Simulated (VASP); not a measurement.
Here is a VASP 6.6.1 calculation.

File INCAR:

```
SYSTEM = Zn7Se8
  PREC = Accurate
  ENCUT = 400
  EDIFF = 1E-6
  ISMEAR = 0
  SIGMA = 0.01
  LREAL = .False.
  LASPH = .True.
  NELM = 120
  ALGO = Normal
  ISIF = 2
  LWAVE = .False.
  LCHARG = .True.
  GGA = PE
  LELF = .True.
  LVHAR = .True.
  NBANDS = 79
  GGA_COMPAT = .False.
```

Contents of KPOINTS:

```
regular mesh
0
Gamma
  2 2 2
  0 0 0
```

File POSCAR:

```
Zn7Se8
1.0
    0.0000000000      5.7317610682     -5.7317610682
    5.7317610682      5.7317610682      0.0000000000
    5.7317610682      0.0000000000     -5.7317610682
Zn Se
7 8
Direct
    0.4964015715      0.0029702736     -0.0047778769
    1.0064613802      0.4930117915     -0.0058545142
    1.0053461950      0.0028321854     -0.0047359639
    0.4965254384      0.4943156963      0.5040389047
    0.4952620648      0.0039881447      0.5054505440
    1.0050998839      0.4943462888      0.5039734237
    1.0008952856     -0.0015062899      0.4997400148
    0.3775035121      0.3761197771      0.3688769671
    0.3772845700      0.8734057477      0.3744905476
    0.8756879149      0.3749646611      0.3736449579
    0.8747878941      0.8734009744      0.3745142185
    0.3786097542      0.3753044533      0.8764519734
    0.3777024698      0.8669979125      0.8775638160
    0.8698665922      0.3752014485      0.8764007930
    0.8756493097      0.8725062527      0.8761290947
```

Potentials or basis: VASP PAW PBE potentials, release 64 (Zn, Se).

Run with:

```bash
$ cat potpaw_PBE.64/Zn/POTCAR potpaw_PBE.64/Se/POTCAR > POTCAR
$ mpirun -np 1 vasp_std > vasp.out
```

(1) Estimate the pressure.

(2) Predict the band gap on the k mesh.

(3) Predict the largest force.

## Answers

(1) -1.2 GPa.

(2) zero (bands 66 and 67 overlap by 0.47 eV).

(3) 0.021 eV/Å.

Caveat: the k points lie up to 0.47 Å⁻¹ apart; the cell differs from its parent crystal (atoms taken out, then relaxed in part).

The PBE single point behind this (15 atoms in its input) took 7.3 min of wall time on one MPI rank of Intel Xeon 8481C. The host was shared with other jobs, which can slow a run.
